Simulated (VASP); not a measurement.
Set up this calculation in VASP 6.6.1, as the native input.

| Quantity | Value |
| --- | --- |
| Task | single point |
| Functional | LDA |
| Potentials or basis | VASP PAW LDA potentials, release 64 (Sn_d, O) |
| Cutoff | 600 eV |
| k mesh | 3 × 3 × 5 |
| Occupations | gaussian, width 0.01 eV |
| Spin | no spin polarisation |
| Dipole correction | no |
| Further INCAR settings | ALGO = Normal; EDIFF = 1e-06; NBANDS = 35 |

The structure of SnO2 lies in POSCAR:

```
SnO2
1.0
    4.7380000000      0.0000000000      0.0000000000
    0.0000000000      4.7380000000      0.0000000000
    0.0000000000      0.0000000000      3.1865000000
Sn O
2 4
Direct
    0.0000000000      0.0000000000      0.0000000000
    0.5000000000      0.5000000000      0.5000000000
    0.3071000000      0.3071000000      0.0000000000
    0.1929000000      0.8071000000      0.5000000000
    0.6929000000      0.6929000000      0.0000000000
    0.8071000000      0.1929000000      0.5000000000
```

These files were run (other wordings do the same):

INCAR

```
SYSTEM = SnO2
ALGO     = Normal         ! electronic algorithm
EDIFF    = 1E-6           ! SCF threshold, eV
ENCUT    = 600            ! plane-wave cutoff, eV
GGA      = CA             ! functional
GGA_COMPAT= .False.      
ISIF     = 2              ! what is computed and relaxed
ISMEAR   = 0              ! smearing method
LASPH    = .True.         ! aspherical terms in the spheres
LCHARG   = .False.        ! write CHGCAR
LREAL    = .False.        ! projectors in reciprocal space
LWAVE    = .False.        ! write WAVECAR
NBANDS   = 35             ! bands
NELM     = 120            ! most SCF steps
PREC     = Accurate       ! precision mode
SIGMA    = 0.01           ! smearing width, eV
```

KPOINTS

```
k-points
0
Gamma
  3 3 5
  0 0 0
```

Potentials or basis: VASP PAW LDA potentials, release 64 (Sn_d, O).

Run with:

```console
$ cat potpaw_LDA.64/Sn_d/POTCAR potpaw_LDA.64/O/POTCAR > POTCAR
$ mpirun -np 1 vasp_std > vasp.out
```

Results of the run:

```
Pressure               : 0.0 GPa
Largest force          : 0.179 eV/Å
Band gap on the k mesh : 1.17 eV
```

Caveat: the k points lie up to 0.44 Å⁻¹ apart; spin-orbit coupling is left out, which moves the levels of the heavy elements.

It took 26 s on 1 thread of Intel Xeon 8481C, with other jobs on the host, peak memory 0.17 GiB.
